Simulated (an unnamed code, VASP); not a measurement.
# One calculation of ZrB, two programs

File INCAR:

```
  PREC = Accurate
  ENCUT = 600
  EDIFF = 1E-6
  ISMEAR = 0
  SIGMA = 0.1
  LREAL = False
  LASPH = True
  NELM = 80
  ALGO = Normal
  ISIF = 3
  LWAVE = False
  LCHARG = False
  GGA = PE
  IBRION = 2
  NSW = 90
  EDIFFG = -0.04
```

File KPOINTS:

```
Automatic mesh
0
Gamma
  8 8 8
```

The input POSCAR:

```
ZrB
1.0
   -1.6055490900      1.9265368400      1.9371758500
    1.6055490900     -1.9265368400      1.9371758500
    1.6055490900      1.9265368400     -1.9371758500
Zr B
1 1
Direct
    0.5000000000      0.0000000000      0.5000000000
    0.0000000000      0.0000000000      0.0000000000
```

Input for the unnamed code:

```yaml
crystal:
  lattice:
    - [-1.60554909, 1.92653684, 1.93717585]
    - [1.60554909, -1.92653684, 1.93717585]
    - [1.60554909, 1.92653684, -1.93717585]
  atoms:
    - { symbol: Zr, position: [0.5, 0.0, 0.5] }
    - { symbol: B, position: [0.0, 0.0, 0.0] }
basis:
  ecutwfc: 420
kpoints:
  mp_grid: { grid: [8, 8, 8] }
hamiltonian:
  xc: pbe
scf:
  occupations: { method: gaussian, width: 0.1 }
  lower_state_search: "off"
output:
  forces: true
  stress: true
  eigenvalues: true
relax:
  adjacent_minimum: "off"
  f_tol: 0.04
  max_steps: 70
  cell: { stress_tol: 0.4 }
```

Alike in both runs: task relaxation of cell and atoms; functional PBE; k mesh 8 × 8 × 8; occupations gaussian, width 0.1 eV; no spin polarisation.

```csv
,VASP,unnamed code
version,VASP 6.6.1,unnamed code
potentials or method,"VASP PAW PBE potentials, release 64 (Zr_sv, B), cutoff 600 eV","scalar-relativistic, plane waves, PAW"
valence electrons in the cell,15,15
```

|  | VASP | unnamed code | unnamed code less VASP |
| --- | --- | --- | --- |
| gap on the k mesh at the Fermi level, each at its own relaxed structure (eV) | none | none | - |
| relaxed volume (Å³/atom) | 14.76 | 14.75 | -0.016 |
| relaxed cell length with the largest relative difference (Å) | 3.469 | 3.468 | -0.0010 |

A gap of «none» marks a metal or a gap that the smearing closes.

Noted on VASP's run: the volume moved by over 15 %.

How long it took:

|  | unnamed code | VASP |
| --- | --- | --- |
| wall time | 23 s | not given |
| run on | 1 thread | 1 core |
| processor | Arm Neoverse V1 | Intel Xeon 6975P-C |
| launch command | `dft run input.yaml --threads 1 --pin off --max-ram 2560MiB --backend cpu --events-out ev --progress --plain --runs-dir out` | `mpirun -np 1 vasp_std > vasp.out` |

Each time is that of a single run on a shared host, so it is rough. The unnamed code's time covers its whole relaxation, of 11 steps. The unnamed code was a development build.
